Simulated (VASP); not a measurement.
# Cl (Fd-3m) in VASP: vibrations by perturbation theory with PBE

Aim: the vibrations by perturbation theory of Cl with PBE.

Program: VASP 6.6.1. These are calculated values, not measurements. Logs are shortened: lines on timing, memory, paths and dates and some standing lists are left out, and cuts for length are marked.

**1. The cell of the first run**

The structure is cubic, space group Fd-3m (No. 227). The conventional cell has a = 6.464 Å, b = 6.464 Å, c = 6.464 Å, α = 90.00°, β = 90.00°, γ = 90.00°. Cl (site symmetry -43m) has 4 Cl at 2.80 Å within 3.7 Å.

**2. Vibrations by perturbation theory, PBE**

INCAR reads:

```
SYSTEM = Cl
PREC     = Accurate       ! precision mode
ENCUT    = 500            ! plane-wave cutoff, eV
EDIFF    = 1E-8           ! SCF threshold, eV
ISMEAR   = -1             ! smearing method
SIGMA    = 0.1            ! smearing width, eV
LREAL    = .False.        ! projectors in reciprocal space
LASPH    = .True.         ! aspherical terms in the spheres
NELM     = 120            ! most SCF steps
ALGO     = Normal         ! electronic algorithm
ISIF     = 2              ! what is computed and relaxed
LWAVE    = .False.        ! write WAVECAR
LCHARG   = .False.        ! write CHGCAR
GGA      = PE             ! functional
IBRION   = 8              ! ionic algorithm
NSW      = 1              ! ionic steps
GGA_COMPAT= .False.
```

KPOINTS reads:

```
Automatic mesh
0
Gamma
  4 4 4
  0 0 0
```

POSCAR reads:

```
Cl
1.0
    0.0000000000      3.2319300000      3.2319300000
    3.2319300000      0.0000000000      3.2319300000
    3.2319300000      3.2319300000      0.0000000000
Cl
2
Direct
    0.0000000000      0.0000000000      0.0000000000
    0.2500000000      0.2500000000      0.2500000000
```

Potentials or basis: VASP PAW PBE potentials, release 64 (Cl).

Run with:

```
$ cat potpaw_PBE.64/Cl/POTCAR > POTCAR
$ mpirun -np 1 vasp_std > vasp.out
```

OUTCAR:

```text
SYSTEM = Cl
   PREC = Accurate
   ENCUT = 500
   EDIFF = 1E-8
   ISMEAR = -1
   LREAL = .False.
   LASPH = .True.
   NELM = 120
   ISIF = 2
   GGA = PE
   IBRION = 8
   NSW = 1

 ion  position               nearest neighbor table
   1  0.000  0.000  0.000-
   2  0.250  0.250  0.250-

  LATTYP: Found a face centered cubic cell.
 ALAT       =     6.4638600000

  Lattice vectors:

 A1 = (   0.0000000000,   3.2319300000,   3.2319300000)
 A2 = (   3.2319300000,   0.0000000000,   3.2319300000)
 A3 = (   3.2319300000,   3.2319300000,   0.0000000000)

Analysis of symmetry for initial positions (statically):
=====================================================================
 Subroutine PRICEL returns:
 Original cell was already a primitive cell.

 Routine SETGRP: Setting up the symmetry group for a
 face centered cubic supercell.

 Subroutine GETGRP returns: Found 48 space group operations
 (whereof 24 operations were pure point group operations)
 out of a pool of 48 trial point group operations.

The static configuration has the point symmetry T_d .
 The point group associated with its full space group is O_h .

Analysis of symmetry for dynamics (positions and initial velocities):
=====================================================================
 Subroutine PRICEL returns:
 Original cell was already a primitive cell.

 Routine SETGRP: Setting up the symmetry group for a
 face centered cubic supercell.

 Subroutine GETGRP returns: Found 48 space group operations
 (whereof 24 operations were pure point group operations)
 out of a pool of 48 trial point group operations.

The dynamic configuration has the point symmetry T_d .
 The point group associated with its full space group is O_h .

 Subroutine INISYM returns: Found 48 space group operations
 (whereof 24 operations are pure point group operations),
 and found     1 'primitive' translations

----------------------------------------------------------------------------------------

                                     Primitive cell

  volume of cell :      67.5174

  direct lattice vectors                    reciprocal lattice vectors
     0.000000000  3.231930000  3.231930000    -0.154706321  0.154706321  0.154706321
     3.231930000  0.000000000  3.231930000     0.154706321 -0.154706321  0.154706321
     3.231930000  3.231930000  0.000000000     0.154706321  0.154706321 -0.154706321

  length of vectors
     4.570639239  4.570639239  4.570639239     0.267959208  0.267959208  0.267959208

  position of ions in fractional coordinates (direct lattice)
     0.000000000  0.000000000  0.000000000
     0.250000000  0.250000000  0.250000000

  ion indices of the primitive-cell ions
   primitive index   ion index
                 1           1
                 2           2

----------------------------------------------------------------------------------------

 KPOINTS: Automatic mesh

Automatic generation of k-mesh.
 Grid dimensions read from file:
 generate k-points for:    4    4    4

 Generating k-lattice:

  Cartesian coordinates                     Fractional coordinates (reciprocal lattice)
    -0.038676580  0.038676580  0.038676580     0.250000000  0.000000000  0.000000000
     0.038676580 -0.038676580  0.038676580     0.000000000  0.250000000  0.000000000
     0.038676580  0.038676580 -0.038676580     0.000000000  0.000000000  0.250000000

  Length of vectors
     0.066989802  0.066989802  0.066989802
[... 59 lines left out ...]
  Fermi-wavevector in a.u.,A,eV,Ry     =   0.968974  1.831096 12.774661  0.938911
  Thomas-Fermi vector in A             =   2.098988
   LORBIT       =      0    0 simple, 1 ext, 2 COOP (PROOUT), +10 PAW based schemes
   GGA     = PE    functional components
   LHFCALC =     F    Hartree Fock is set to
   AEXX    =    0.0000 exact exchange contribution
   IVDW    =     0    specifies the selected vdW correction
   LEPSILON=     F    determine dielectric tensor
   LRPA    =     F    only Hartree local field effects (RPA)
 non-spin polarized calculation
  energy-cutoff  :      500.00
  volume of cell :       67.52
 maximum number of plane-waves:      1724
 NGX is ok and might be reduce to    36

--------------------------------------- Ionic step        1  -------------------------------------------

 number of electron      13.9999998 magnetization

 Free energy of the ion-electron system (eV)
  ---------------------------------------------------
  ext. energy  EPLUGINS =         0.00000000
  ---------------------------------------------------
  free energy    TOTEN  =        -2.06447660 eV

  energy without entropy =       -1.91159931  energy(sigma->0) =       -1.98803795

 E-fermi :  -1.3191     XC(G=0):  -7.0580

 val. band max:       -1.4655057935   @ k =   0.5000   0.0000   0.0000
 cond. band min:      -1.2812583219   @ k =   0.5000   0.2500   0.0000
 fundamental gap:      0.1842474716
 Fermi energy:        -1.3190896311

 k-point     1 :       0.0000    0.0000    0.0000
  band No.  band energies     occupation
      1     -16.3796      2.00000
      2     -13.9960      2.00000
      3      -3.9912      2.00000
      4      -3.9912      2.00000
      5      -3.9912      2.00000
      6      -2.1504      1.99951
      7      -2.1504      1.99951
      8      -2.1504      1.99951
      9       5.1218      0.00000
     10       9.2871      0.00000
     11       9.2871      0.00000
[... 85 lines left out ...]
 k-point     8 :      -0.2500    0.5000    0.2500
  band No.  band energies     occupation
      1     -15.2963      2.00000
      2     -15.2963      2.00000
      3      -4.9022      2.00000
      4      -4.9022      2.00000
      5      -2.8944      2.00000
      6      -2.8944      2.00000
      7      -1.0861      0.17740
      8      -1.0861      0.17740
      9       6.9643      0.00000
     10       6.9643      0.00000
     11      10.5067      0.00000

------------------------ aborting loop because EDIFF is reached ----------------------------------------

  FORCE on cell =-STRESS in cart. coord.  units (eV):
  Direction    XX          YY          ZZ          XY          YZ          ZX
  --------------------------------------------------------------------------------------
  -------------------------------------------------------------------------------------
  Total        0.0304905      0.0304905      0.0304905     -0.0000000      0.0000000      0.0000000
  in kB        0.7235336      0.7235336      0.7235336     -0.0000000      0.0000000      0.0000000
  external PRESSURE =       0.7235336 kB  Pullay stress =       0.0000000 kB

 VOLUME and BASIS-vectors are now :
 -----------------------------------------------------------------------------
  energy-cutoff  :      500.00
  volume of cell :       67.52
      direct lattice vectors                 reciprocal lattice vectors
     0.000000000  3.231930000  3.231930000    -0.154706321  0.154706321  0.154706321
     3.231930000  0.000000000  3.231930000     0.154706321 -0.154706321  0.154706321
     3.231930000  3.231930000  0.000000000     0.154706321  0.154706321 -0.154706321

 POSITION                                       TOTAL-FORCE (eV/Angst)
 -----------------------------------------------------------------------------------
      0.00000      0.00000      0.00000         0.000000     -0.000000      0.000000
      1.61597      1.61597      1.61597        -0.000000      0.000000     -0.000000
 -----------------------------------------------------------------------------------
    total drift:                                0.000000      0.000000      0.000000

  FREE ENERGIE OF THE ION-ELECTRON SYSTEM (eV)
  ---------------------------------------------------
  free  energy   TOTEN  =        -2.0644765989 eV

  energy  without entropy=       -1.9115993078  energy(sigma->0) =       -1.98803795

[... ionic steps 2 to 3 ...]

--------------------------------------- Ionic step        4  -------------------------------------------

 Free energy of the ion-electron system (eV)
  ---------------------------------------------------
  ---------------------------------------------------
  free energy    TOTEN  =        -0.19400100 eV

  energy without entropy =       -0.19400100

------------------------ aborting loop because EDIFF is reached ----------------------------------------

 INTERNAL STRAIN TENSOR  FOR ION    1  DIRECTION 1   (eV/Angst):
 -----------------------------------------------------------------------------
    -0.00265  0.00000  0.00000
     0.00000  0.00050 -3.72146
     0.00000 -3.72146  0.00050

 INTERNAL STRAIN TENSOR FOR ION    2 for displacements in x,y,z  (eV/Angst):
          X           Y           Z          XY          YZ          ZX
  --------------------------------------------------------------------------------
  x     0.00000     0.00000     0.00000     0.00000     3.72146     0.00000
  y     0.00000     0.00000     0.00000     0.00000     0.00000     3.72146
  z     0.00000     0.00000     0.00000     3.72146     0.00000     0.00000

 SECOND DERIVATIVES (NOT SYMMETRIZED)
 ------------------------------------
               1X          1Y          1Z          2X          2Y          2Z
  1X     5.120425    0.000000    0.000000   -5.120425    0.000000    0.000000
  1Y     0.000000    5.120425    0.000000    0.000000   -5.120425    0.000000
  1Z     0.000000    0.000000    5.120425    0.000000    0.000000   -5.120425
  2X    -5.120425    0.000000    0.000000    5.120425    0.000000    0.000000
  2Y     0.000000   -5.120425    0.000000    0.000000    5.120425    0.000000
  2Z     0.000000    0.000000   -5.120425    0.000000    0.000000    5.120425

 Eigenvectors and eigenvalues of the dynamical matrix
 ----------------------------------------------------

   1 f  =    0.000000 THz     0.000000 2PiTHz    0.000000 cm-1     0.000000 meV
             X         Y         Z           dx          dy          dz
      0.000000  0.000000  0.000000     0.000000   -0.707107    0.000000
      1.615965  1.615965  1.615965     0.000000   -0.707107    0.000000
[... 21 lines left out ...]
   6 f/i=    8.402185 THz    52.792484 2PiTHz  280.266718 cm-1    34.748629 meV
             X         Y         Z           dx          dy          dz
      0.000000  0.000000  0.000000    -0.707107    0.000000    0.000000
      1.615965  1.615965  1.615965     0.707107    0.000000    0.000000

--------------------------------------------------------------------------------------------------------

 ELASTIC MODULI CONTR FROM IONIC RELAXATION (kBar)
 Direction    XX          YY          ZZ          XY          YZ          ZX
 --------------------------------------------------------------------------------
 XX           0.0000      0.0000      0.0000      0.0000      0.0000      0.0000
 YY           0.0000      0.0000      0.0000      0.0000      0.0000      0.0000
 ZZ           0.0000      0.0000      0.0000      0.0000      0.0000      0.0000
 XY           0.0000      0.0000      0.0000      0.0000      0.0000      0.0000
 YZ           0.0000      0.0000      0.0000      0.0000      0.0000      0.0000
 ZX           0.0000      0.0000      0.0000      0.0000      0.0000      0.0000
 --------------------------------------------------------------------------------
```

It took 37 s on 1 thread of Intel Xeon 8481C, shared host; peak memory 0.23 GiB.

Results:

* Highest phonon frequency at Γ: 0 cm⁻¹
* Most unstable mode: 280i cm⁻¹

Phonon frequencies in cm⁻¹ (negative: imaginary):
```tsv
q point	frequencies
(0.000, 0.000, 0.000)	-280 -280 -280 0 0 0
```

Caveat: the k points lie up to 0.42 Å⁻¹ apart; some modes are imaginary.
